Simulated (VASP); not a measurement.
# MoS2 in VASP: single point with PBEsol+D4

Aim: the single point of MoS2 with PBEsol+D4.

Program: VASP 6.6.1. These are calculated values, not measurements. Logs are shortened: lines on timing, memory, paths and dates and some standing lists are left out, and cuts for length are marked.

## 1. The cell of the first run

The cell holds a slab with vacuum, 3 atoms: a = 3.125 Å, b = 3.125 Å, c = 32.862 Å, α = 90.00°, β = 90.00°, γ = 120.00°.

## 2. Single point, PBEsol+D4

INCAR reads:

```
PREC     = Accurate       # precision mode
ENCUT    = 400            # plane-wave cutoff, eV
EDIFF    = 1E-6           # SCF threshold, eV
ISMEAR   = 0              # smearing method
SIGMA    = 0.04           # smearing width, eV
LREAL    = F              # projectors in reciprocal space
LASPH    = T              # aspherical terms in the spheres
NELM     = 120            # most SCF steps
ALGO     = Normal         # electronic algorithm
ISIF     = 2              # what is computed and relaxed
LWAVE    = F              # write WAVECAR
LCHARG   = F              # write CHGCAR
LDIPOL   = T            
IDIPOL   = 3            
DIPOL    = 0.5 0.5 0.740
GGA      = PS             # functional
IVDW     = 13             # dispersion correction
NBANDS   = 20             # bands
GGA_COMPAT= F            
NELMDL   = -8
```

KPOINTS reads:

```
regular mesh
0
Gamma
  12 12 1
```

POSCAR reads:

```
MoS2
1.0
    3.1251708047      0.0000000000      0.0000000000
   -1.5625854024      2.7064773081      0.0000000000
    0.0000000000      0.0000000000     32.8618178016
S Mo
2 1
Direct
    0.6666666667      0.3333333333      0.6923142972
    0.6666666667      0.3333333333      0.7880149546
    0.3333333333      0.6666666667      0.7404845036
```

Potentials or basis: VASP PAW PBE potentials, release 64 (S, Mo_sv).

Started as:

```
$ cat potpaw_PBE.64/S/POTCAR potpaw_PBE.64/Mo_sv/POTCAR > POTCAR
$ mpirun -np 1 vasp_std > vasp.out
```

OUTCAR:

```text
PREC = Accurate
   ENCUT = 400
   EDIFF = 1E-6
   ISMEAR = 0
   LREAL = F
   LASPH = T
   NELM = 120
   ISIF = 2
   GGA = PS
   IVDW = 13
   NELMDL = -8

 ion  position               nearest neighbor table
   1  0.667  0.333  0.692-   3 2.40   3 2.40   3 2.40
   2  0.667  0.333  0.788-   3 2.39   3 2.39   3 2.39
   3  0.333  0.667  0.740-   2 2.39   2 2.39   2 2.39   1 2.40   1 2.40   1 2.40

  LATTYP: Found a hexagonal cell.
 ALAT       =     3.1251708047
 C/A-ratio  =    10.5152069615

  Lattice vectors:

 A1 = (   3.1251708047,   0.0000000000,   0.0000000000)
 A2 = (  -1.5625854024,   2.7064773081,   0.0000000000)
 A3 = (   0.0000000000,   0.0000000000,  32.8618178016)

Analysis of symmetry for initial positions (statically):
=====================================================================
 Subroutine PRICEL returns:
 Original cell was already a primitive cell.

 Routine SETGRP: Setting up the symmetry group for a
 hexagonal supercell.

 Subroutine GETGRP returns: Found  6 space group operations
 (whereof  6 operations were pure point group operations)
 out of a pool of 24 trial point group operations.

The static configuration has the point symmetry C_3v.

Analysis of symmetry for dynamics (positions and initial velocities):
=====================================================================
 Subroutine PRICEL returns:
 Original cell was already a primitive cell.

 Routine SETGRP: Setting up the symmetry group for a
 hexagonal supercell.

 Subroutine GETGRP returns: Found  6 space group operations
 (whereof  6 operations were pure point group operations)
 out of a pool of 24 trial point group operations.

The dynamic configuration has the point symmetry C_3v.

 Subroutine INISYM returns: Found  6 space group operations
 (whereof  6 operations are pure point group operations),
 and found     1 'primitive' translations

----------------------------------------------------------------------------------------

                                     Primitive cell

  volume of cell :     277.9520

  direct lattice vectors                    reciprocal lattice vectors
     3.125170805  0.000000000  0.000000000     0.319982511  0.184741989  0.000000000
    -1.562585402  2.706477308  0.000000000     0.000000000  0.369483977  0.000000000
     0.000000000  0.000000000 32.861817802     0.000000000  0.000000000  0.030430453

  length of vectors
     3.125170805  3.125170805 32.861817802     0.369483977  0.369483977  0.030430453

  position of ions in fractional coordinates (direct lattice)
     0.666666667  0.333333333  0.692314297
     0.666666667  0.333333333  0.788014955
     0.333333333  0.666666667  0.740484504

  ion indices of the primitive-cell ions
   primitive index   ion index
                 1           1
                 2           2
                 3           3

----------------------------------------------------------------------------------------

 KPOINTS: regular mesh

Automatic generation of k-mesh.
 Grid dimensions read from file:
 generate k-points for:   12   12    1

 Generating k-lattice:

  Cartesian coordinates                     Fractional coordinates (reciprocal lattice)
     0.026665209  0.015395166  0.000000000     0.083333333 -0.000000000  0.000000000
     0.000000000  0.030790331  0.000000000     0.000000000  0.083333333  0.000000000
     0.000000000  0.000000000  0.030430453     0.000000000  0.000000000  1.000000000

  Length of vectors
     0.030790331  0.030790331  0.030430453

  Shift w.r.t. Gamma in fractional coordinates (k-lattice)
     0.000000000  0.000000000  0.000000000

 Subroutine IBZKPT returns following result:
 ===========================================

 Found     19 irreducible k-points:

 Following reciprocal coordinates:
            Coordinates               Weight
  0.000000  0.000000  0.000000      1.000000
  0.083333 -0.000000  0.000000      6.000000
  0.166667  0.000000  0.000000      6.000000
  0.250000  0.000000  0.000000      6.000000
  0.333333  0.000000  0.000000      6.000000
  0.416667  0.000000  0.000000      6.000000
[... 11 lines left out ...]
  0.333333  0.250000  0.000000     12.000000
  0.333333  0.333333  0.000000      2.000000
   k-points           NKPTS =     19   k-points in BZ     NKDIM =     19   number of bands    NBANDS=     20
   number of dos      NEDOS =    301   number of ions     NIONS =      3
   total plane-waves  NPLWV =  86400
   dimension x,y,z NGX =    20 NGY =   20 NGZ =  216
   dimension x,y,z NGXF=    40 NGYF=   40 NGZF=  432
   ions per type =               2   1
   NGX,Y,Z   is equivalent  to a cutoff of  10.64, 10.64, 10.93 a.u.
   NGXF,Y,Z  is equivalent  to a cutoff of  21.28, 21.28, 21.85 a.u.
 SYSTEM =  unknown system
   PREC   = accura    normal or accurate (medium, high low for compatibility)
   ISTART =      0    job   : 0-new  1-cont  2-samecut
   ICHARG =      2    charge: 1-file 2-atom 10-const
   ISPIN  =      1    spin polarized calculation?
   LNONCOLLINEAR =      F non collinear calculations
   LSORBIT =      F    spin-orbit coupling
   LASPH  =      T    aspherical Exc in radial PAW
   ENCUT  =  400.0 eV  29.40 Ry    5.42 a.u.   5.10  5.10 53.59*2*pi/ulx,y,z
   NELM   =    120;   NELMIN=  2; NELMDL= -8     # of ELM steps
   EDIFF  = 0.1E-05   stopping-criterion for ELM
   LREAL  =      F    real-space projection
   EDIFFG = 0.1E-04   stopping-criterion for IOM
   NSW    =      0    number of steps for IOM
   IBRION =     -1    ionic relax: 0-MD 1-quasi-New 2-CG
   NFREE  =      0    steps in history (QN), initial steepest desc. (CG)
   ISIF   =      2    stress and relaxation
   ISYM   =      2    0-nonsym 1-usesym 2-fastsym
   POTIM  = 0.5000    time-step for ionic-motion
   TEBEG  =    0.0;   TEEND  =   0.0 temperature during run
   PSTRESS=    0.0 pullay stress
   NELECT =      26.0000    total number of electrons
   NUPDOWN=      -1.0000    fix difference up-down
   EMIN   =  10.00;   EMAX   =-10.00  energy-range for DOS
   EFERMI =   0.00;   METHOD = LEGACY
   ISMEAR =     0;   SIGMA  =   0.04  broadening in eV -4-tet -1-fermi 0-gaus
   EFERMI_NEDOS =   21; number of points for ismear=-14 and -15
   IALGO  =     38    algorithm
   IMIX   =      4    mixing-type and parameters
     AMIX     =   0.40;   BMIX     =  1.00
     AMIX_MAG =   1.60;   BMIX_MAG =  1.00
  volume/ion in A,a.u.               =      92.65       625.24
  Fermi-wavevector in a.u.,A,eV,Ry     =   0.743149  1.404348  7.514100  0.552271
  Thomas-Fermi vector in A             =   1.838196
   LORBIT       =      0    0 simple, 1 ext, 2 COOP (PROOUT), +10 PAW based schemes
   GGA     = PS    functional components
   LHFCALC =     F    Hartree Fock is set to
   AEXX    =    0.0000 exact exchange contribution
   IVDW    =    13    specifies the selected vdW correction
   LEPSILON=     F    determine dielectric tensor
   LRPA    =     F    only Hartree local field effects (RPA)
 non-spin polarized calculation
 Gauss-broadening in eV      SIGMA  =   0.04
  energy-cutoff  :      400.00
  volume of cell :      277.95
 maximum number of plane-waves:      5089
   NGX = 11   NGY = 11   NGZ =107

 dipolmoment           0.000000      0.000000     -0.000609 electrons x Angstroem

 number of electron      26.0000006 magnetization

 dipolmoment           0.000000      0.000000      0.000756 electrons x Angstroem

 Free energy of the ion-electron system (eV)
  ---------------------------------------------------
  ext. energy  EPLUGINS =         0.00000000
  ---------------------------------------------------
  free energy    TOTEN  =       -23.41724845 eV

  energy without entropy =      -23.41724845  energy(sigma->0) =      -23.41724845

 E-fermi :  -3.1506     XC(G=0):  -2.3962

 val. band max:       -3.4620317674   @ k =   0.3333   0.3333   0.0000
 cond. band min:      -1.5752406416   @ k =   0.3333   0.3333   0.0000
 fundamental gap:      1.8867911258
 Fermi energy:        -3.1505960103

 k-point     1 :       0.0000    0.0000    0.0000
  band No.  band energies     occupation
      1     -64.1612      2.00000
      2     -38.3844      2.00000
      3     -38.0977      2.00000
      4     -38.0977      2.00000
      5     -17.7159      2.00000
      6     -16.3929      2.00000
[... 12 lines left out ...]
     19       2.1373      0.00000
     20       2.4808      0.00000

 k-point     2 :       0.0833   -0.0000    0.0000
  band No.  band energies     occupation
      1     -64.1579      2.00000
      2     -38.3783      2.00000
      3     -38.1288      2.00000
      4     -38.1048      2.00000
      5     -17.6043      2.00000
      6     -16.3454      2.00000
[... 12 lines left out ...]
     19       2.2792      0.00000
     20       2.6289      0.00000

 k-point     3 :       0.1667    0.0000    0.0000
  band No.  band energies     occupation
      1     -64.1491      2.00000
      2     -38.3615      2.00000
      3     -38.2133      2.00000
      4     -38.1240      2.00000
      5     -17.2859      2.00000
      6     -16.2103      2.00000
[... 12 lines left out ...]
     19       2.6937      0.00000
     20       3.0568      0.00000

 k-point     4 :       0.2500    0.0000    0.0000
  band No.  band energies     occupation
      1     -64.1371      2.00000
      2     -38.3385      2.00000
      3     -38.3272      2.00000
      4     -38.1500      2.00000
      5     -16.8118      2.00000
      6     -16.0106      2.00000
[... 12 lines left out ...]
     19       3.3413      0.00000
     20       3.7585      0.00000

 k-point     5 :       0.3333    0.0000    0.0000
  band No.  band energies     occupation
      1     -64.1250      2.00000
      2     -38.4392      2.00000
      3     -38.3152      2.00000
      4     -38.1761      2.00000
      5     -16.2738      2.00000
      6     -15.7892      2.00000
[... 12 lines left out ...]
     19       4.0340      0.00000
     20       4.4913      0.00000

 k-point     6 :       0.4167    0.0000    0.0000
  band No.  band energies     occupation
      1     -64.1161      2.00000
      2     -38.5197      2.00000
      3     -38.2982      2.00000
      4     -38.1949      2.00000
      5     -15.8194      2.00000
      6     -15.6085      2.00000
[... 12 lines left out ...]
     19       4.2824      0.00000
     20       4.5484      0.00000

 k-point     7 :       0.5000    0.0000    0.0000
  band No.  band energies     occupation
      1     -64.1128      2.00000
      2     -38.5490      2.00000
      3     -38.2919      2.00000
      4     -38.2018      2.00000
      5     -15.6365      2.00000
      6     -15.5357      2.00000
[... 12 lines left out ...]
     19       4.3935      0.00000
     20       4.8504      0.00000
[... 162 lines left out ...]
 k-point    15 :       0.3333    0.1667    0.0000
  band No.  band energies     occupation
      1     -64.1129      2.00000
      2     -38.4928      2.00000
      3     -38.2920      2.00000
      4     -38.2610      2.00000
      5     -15.6609      2.00000
      6     -15.5176      2.00000
[... 12 lines left out ...]
     19       5.2293      0.00000
     20       5.2710      0.00000

 k-point    16 :       0.4167    0.1667    0.0000
  band No.  band energies     occupation
      1     -64.1100      2.00000
      2     -38.5123      2.00000
      3     -38.2866      2.00000
      4     -38.2732      2.00000
      5     -15.5042      2.00000
      6     -15.4441      2.00000
[... 12 lines left out ...]
     19       5.7391      0.00000
     20       5.7990      0.00000

 k-point    17 :       0.2500    0.2500    0.0000
  band No.  band energies     occupation
      1     -64.1129      2.00000
      2     -38.4662      2.00000
      3     -38.2921      2.00000
      4     -38.2886      2.00000
      5     -15.6691      2.00000
      6     -15.5113      2.00000
[... 12 lines left out ...]
     19       4.9942      0.00000
     20       5.2869      0.00000

 k-point    18 :       0.3333    0.2500    0.0000
  band No.  band energies     occupation
      1     -64.1084      2.00000
      2     -38.4715      2.00000
      3     -38.3338      2.00000
      4     -38.2836      2.00000
      5     -15.4311      2.00000
      6     -15.3846      2.00000
[... 12 lines left out ...]
     19       4.8230      0.00000
     20       5.9059      0.00000

 k-point    19 :       0.3333    0.3333    0.0000
  band No.  band energies     occupation
      1     -64.1068      2.00000
      2     -38.4370      2.00000
      3     -38.3873      2.00000
      4     -38.2805      2.00000
      5     -15.3640      2.00000
      6     -15.3131      2.00000
[... 12 lines left out ...]
     19       4.1156      0.00000
     20       6.1984      0.00000

------------------------ aborting loop because EDIFF is reached ----------------------------------------

 vacuum level on the upper side and lower side of the slab       (xc-potential included)        -0.087        -0.104

  DFT-D4 for vdW energy calculation

  Edisp (eV):   -0.51319

  FORCE on cell =-STRESS in cart. coord.  units (eV):
  Direction    XX          YY          ZZ          XY          YZ          ZX
  --------------------------------------------------------------------------------------
  -------------------------------------------------------------------------------------
  Total      -0.32112    -0.32112    -0.78067     0.00000     0.00000     0.00000
  in kB      -1.85100    -1.85100    -4.49996     0.00000     0.00000     0.00000
  external pressure =       -2.73 kB  Pullay stress =        0.00 kB

 VOLUME and BASIS-vectors are now :
 -----------------------------------------------------------------------------
  energy-cutoff  :      400.00
  volume of cell :      277.95
      direct lattice vectors                 reciprocal lattice vectors
     3.125170805  0.000000000  0.000000000     0.319982511  0.184741989  0.000000000
    -1.562585402  2.706477308  0.000000000     0.000000000  0.369483977  0.000000000
     0.000000000  0.000000000 32.861817802     0.000000000  0.000000000  0.030430453

 POSITION                                       TOTAL-FORCE (eV/Angst)
 -----------------------------------------------------------------------------------
      1.56259      0.90216     22.75071         0.000000     -0.000000      0.377046
      1.56259      0.90216     25.89560        -0.000000     -0.000000     -0.050355
     -0.00000      1.80432     24.33367         0.000000      0.000000     -0.326691
 -----------------------------------------------------------------------------------
    total drift:                                0.000001     -0.000001     -0.000085

  FREE ENERGIE OF THE ION-ELECTRON SYSTEM (eV)
  ---------------------------------------------------
  free  energy   TOTEN  =       -23.9304426639 eV

  energy  without entropy=      -23.9304426639  energy(sigma->0) =      -23.93044266

 vacuum level on the upper side and lower side of the slab         2.393         2.375
```

Wall time 2.5 min (1 thread of Intel Xeon 8481C, shared host); peak memory 0.31 GiB.

What came out:

| Quantity | Value |
| --- | --- |
| Free energy | -23.9304 eV |
| Largest force | 0.377 eV/Å |
| Band gap on the k mesh | 1.89 eV |
| Dispersion energy per atom | -0.171 eV |

Forces on the atoms (eV/Å):
```
S    0.000  0.000  0.377
S    0.000  0.000 -0.050
Mo   0.000  0.000 -0.327
```

Levels at points of the mesh, in eV from the valence-band top:
```
           k point  band 11  band 12  band 13  band 14  band 15  band 16
(0.00, 0.00, 0.00)    -1.39    -1.39    -0.18     2.91     2.91     3.16
(0.50, 0.00, 0.00)    -2.02    -0.83    -0.68     2.47     2.94     3.94
```

Caveat: the PAW data sets were made with another functional, which shifts forces and pressure a little.
